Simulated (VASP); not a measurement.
# K16H (a cell with a defect) in VASP: notebook, part 2 of 2

VASP 6.6.1. Earlier steps stand in the parts before.

## Step 3: Single point, PBE

Input file INCAR:

```
SYSTEM = K16H
ALGO = Normal
EDIFF = 1E-6
ENCUT = 400
GGA = PE
GGA_COMPAT = .FALSE.
ISIF = 2
ISMEAR = 0
LASPH = .TRUE.
LCHARG = .TRUE.
LELF = .TRUE.
LREAL = .FALSE.
LVHAR = .TRUE.
LWAVE = .FALSE.
NBANDS = 86
NELM = 120
PREC = Accurate
SIGMA = 0.1
```

Input file KPOINTS:

```
Automatic mesh
0
Gamma
  2 2 2
  0.5 0.5 0.5
```

Input file POSCAR:

```
K16H
1.0
   10.5652584730      0.0000000000      0.0000000000
    0.0000000000     10.5652584730      0.0000000000
    0.0000000000      0.0000000000     10.5652584730
K H
16 1
Direct
    0.0347236181     -0.0004871627      0.0000207283
    0.4653372194     -0.0005213313      0.0000229999
   -0.0137946459      0.5190649158      0.0002589620
    0.0131891709      0.0131742163      0.4999792493
    0.2500146122      0.2504871042      0.2154992238
    0.5138074959      0.5190898087      0.0002638837
    0.4868144034      0.0131536772      0.4999755580
    0.7499915899      0.2384470769      0.2359890207
   -0.0064561601      0.4808047066      0.4999000274
    0.2499913283      0.7327921054      0.2650716030
    0.2500162213      0.2513135866      0.7836379982
    0.5064604916      0.4808242991      0.4998969039
    0.7500093841      0.7693569467      0.2574060073
    0.7499871414      0.2386501955      0.7641131564
    0.2499948304      0.7327787597      0.7352667254
    0.7500051248      0.7691770174      0.7427606263
    0.2499971020      0.1258356342     -0.0006452279
```

Potentials or basis: VASP PAW PBE potentials, release 64 (K_sv, H).

Started as:

```bash
cat potpaw_PBE.64/K_sv/POTCAR potpaw_PBE.64/H/POTCAR > POTCAR
mpirun -np 1 vasp_std > vasp.out
```

OUTCAR:

```text
SYSTEM = K16H
   EDIFF = 1E-6
   ENCUT = 400
   GGA = PE
   ISIF = 2
   ISMEAR = 0
   LASPH = .TRUE.
   LREAL = .FALSE.
   NELM = 120
   PREC = Accurate

 ion  position               nearest neighbor table
   1  0.035  1.000  0.000-
   2  0.465  0.999  0.000-
   3  0.986  0.519  0.000-
   4  0.013  0.013  0.500-
   5  0.250  0.250  0.215-
   6  0.514  0.519  0.000-
[... 9 lines left out ...]
  16  0.750  0.769  0.743-
  17  0.250  0.126  0.999-

  LATTYP: Found a simple cubic cell.
 ALAT       =    10.5652584730

  Lattice vectors:

 A1 = (  10.5652584730,   0.0000000000,   0.0000000000)
 A2 = (   0.0000000000,  10.5652584730,   0.0000000000)
 A3 = (   0.0000000000,   0.0000000000,  10.5652584730)

Analysis of symmetry for initial positions (statically):
=====================================================================
 Subroutine PRICEL returns:
 Original cell was already a primitive cell.

 Routine SETGRP: Setting up the symmetry group for a
 simple cubic supercell.

 Subroutine GETGRP returns: Found  1 space group operations
 (whereof  1 operations were pure point group operations)
 out of a pool of 48 trial point group operations.

The static configuration has the point symmetry C_1 .

Analysis of symmetry for dynamics (positions and initial velocities):
=====================================================================
 Subroutine PRICEL returns:
 Original cell was already a primitive cell.

 Routine SETGRP: Setting up the symmetry group for a
 simple cubic supercell.

 Subroutine GETGRP returns: Found  1 space group operations
 (whereof  1 operations were pure point group operations)
 out of a pool of 48 trial point group operations.

[... 129 lines left out ...]
     AMIX_MAG =   1.60;   BMIX_MAG =  1.00
  volume/ion in A,a.u.               =      69.37       468.15
  Fermi-wavevector in a.u.,A,eV,Ry     =   0.814049  1.538330  9.016258  0.662676
  Thomas-Fermi vector in A             =   1.923886
   LORBIT       =      0    0 simple, 1 ext, 2 COOP (PROOUT), +10 PAW based schemes
   GGA     = PE    functional components
   LHFCALC =     F    Hartree Fock is set to
   AEXX    =    0.0000 exact exchange contribution
   IVDW    =     0    specifies the selected vdW correction
   LEPSILON=     F    determine dielectric tensor
   LRPA    =     F    only Hartree local field effects (RPA)
 non-spin polarized calculation
 Gauss-broadening in eV      SIGMA  =   0.10
  energy-cutoff  :      400.00
  volume of cell :     1179.34
 maximum number of plane-waves:     21428
 NGX is ok and might be reduce to    70

 number of electron     144.9999964 magnetization

 Free energy of the ion-electron system (eV)
  ---------------------------------------------------
  ext. energy  EPLUGINS =         0.00000000
  ---------------------------------------------------
  free energy    TOTEN  =       -20.18631021 eV

  energy without entropy =      -20.08272505  energy(sigma->0) =      -20.13451763

 E-fermi :   0.0179     XC(G=0):  -5.6438

 val. band max:       -0.3413582098   @ k =   0.2500   0.2500   0.2500
 cond. band min:       0.0693652431   @ k =   0.2500   0.2500   0.2500
 fundamental gap:      0.4107234529
 Fermi energy:         0.0179334372

 k-point     1 :       0.2500    0.2500    0.2500
  band No.  band energies     occupation
      1     -32.2988      2.00000
      2     -32.2983      2.00000
      3     -32.2976      2.00000
      4     -32.2974      2.00000
      5     -32.2859      2.00000
      6     -32.2853      2.00000
[... 337 lines left out ...]
     83       1.1233      0.00000
     84       1.2169      0.00000
 [bands above 84 left out]

------------------------ aborting loop because EDIFF is reached ----------------------------------------

  FORCE on cell =-STRESS in cart. coord.  units (eV):
  Direction    XX          YY          ZZ          XY          YZ          ZX
  --------------------------------------------------------------------------------------
  -------------------------------------------------------------------------------------
  Total       -0.2999952      0.1290291     -0.2783593      0.0008998      0.0061807      0.0000145
  in kB       -0.4075534      0.1752903     -0.3781603      0.0012224      0.0083966      0.0000197
  external PRESSURE =      -0.2034745 kB  Pullay stress =       0.0000000 kB

 VOLUME and BASIS-vectors are now :
 -----------------------------------------------------------------------------
  energy-cutoff  :      400.00
  volume of cell :     1179.34
      direct lattice vectors                 reciprocal lattice vectors
    10.565258473  0.000000000  0.000000000     0.094649838  0.000000000  0.000000000
     0.000000000 10.565258473  0.000000000     0.000000000  0.094649838  0.000000000
     0.000000000  0.000000000 10.565258473     0.000000000  0.000000000  0.094649838

 POSITION                                       TOTAL-FORCE (eV/Angst)
 -----------------------------------------------------------------------------------
      0.36686     10.56011      0.00022        -0.006741     -0.001604     -0.001753
      4.91641     10.55975      0.00024         0.006028     -0.001213     -0.001756
     10.41951      5.48405      0.00274        -0.000426     -0.000904     -0.000406
      0.13935      0.13919      5.28241         0.000172     -0.000412      0.000243
      2.64147      2.64646      2.27681         0.000050      0.005956      0.004035
      5.42851      5.48432      0.00279         0.000382     -0.000944     -0.000425
[... 9 lines left out ...]
      7.92400      8.12655      7.84746         0.000052     -0.000530     -0.001469
      2.64128      1.32949     10.55844         0.000494     -0.002259      0.001175
 -----------------------------------------------------------------------------------
    total drift:                                0.000013     -0.000978      0.000135

  FREE ENERGIE OF THE ION-ELECTRON SYSTEM (eV)
  ---------------------------------------------------
  free  energy   TOTEN  =       -20.1863102106 eV

  energy  without entropy=      -20.0827250534  energy(sigma->0) =      -20.13451763
```

Wall time 4.7 min (1 thread of Intel Xeon 6975P-C (Granite Rapids), shared host); peak memory 0.73 GiB.

Results:

- Free energy: -20.1863 eV
- Pressure: 0.0 GPa
- Largest force: 0.007 eV/Å
- Band gap on the k mesh: zero (an odd number of electrons rules out a gap without spin polarisation)

Forces on the atoms (eV/Å):
```
K   -0.007 -0.002 -0.002
K    0.006 -0.001 -0.002
K    0.000 -0.001  0.000
K    0.000  0.000  0.000
K    0.000  0.006  0.004
K    0.000 -0.001  0.000
K    0.000  0.000  0.000
K    0.000 -0.001 -0.001
K   -0.004  0.002  0.000
K    0.000 -0.001  0.000
K    0.000  0.001  0.000
K    0.004  0.002  0.000
K    0.000 -0.001  0.001
K    0.000 -0.001  0.000
K    0.000 -0.001 -0.001
K    0.000 -0.001 -0.001
H    0.000 -0.002  0.001
```

The gap in the log of VASP goes by the Fermi energy; the results here count the filled bands.